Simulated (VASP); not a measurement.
# OsBrCl: single point with r2SCAN

OsBrCl, a slab with vacuum:

```xyz
3
Lattice="3.5407 0.0000 0.0000 -1.7703 3.0663 0.0000 0.0000 0.0000 30.3613" Properties=species:S:1:pos:R:3 pbc="T T T"
Os    0.0000    2.0442    8.7984
Cl    1.7703    1.0221   10.6394
Br    1.7703    1.0221    7.5622
```

```json
{
  "Program": "VASP 6.6.1",
  "Task": "single point",
  "Functional": "r2SCAN",
  "Potentials or basis": "VASP PAW PBE potentials, release 64 (Os_sv_GW, Cl, Br)",
  "Cutoff": "460 eV",
  "k mesh": "12 × 12 × 1",
  "Occupations": "gaussian, width 0.01 eV",
  "Spin": "no spin polarisation",
  "Dipole correction": "yes",
  "Further INCAR settings": "ALGO = Normal; EDIFF = 1e-06; NBANDS = 22"
}
```

* Largest force: 0.031 eV/Å
* Band gap on the k mesh: 0.63 eV (least direct gap 1.10 eV)

Forces on the atoms (eV/Å):
```
Os   0.000  0.000  0.031
Cl   0.000  0.000 -0.007
Br   0.000  0.000 -0.024
```

Levels at points of the mesh, in eV from the valence-band top:
| k point | band 13 | band 14 | band 15 | band 16 | band 17 | band 18 |
| --- | --- | --- | --- | --- | --- | --- |
| (0.00, 0.00, 0.00) | -1.22 | -0.86 | -0.86 | 1.06 | 1.06 | 1.88 |
| (0.50, 0.00, 0.00) | -2.26 | -0.64 | -0.60 | 0.63 | 1.36 | 3.39 |

It took 10 min on 1 thread of Intel(R) Xeon(R) Platinum 8488C (Sapphire Rapids), on a shared host, peak memory 0.53 GiB.

Caveat: the PAW data sets were made with another functional, which shifts forces and pressure a little; spin-orbit coupling is left out, which moves the levels of the heavy elements.
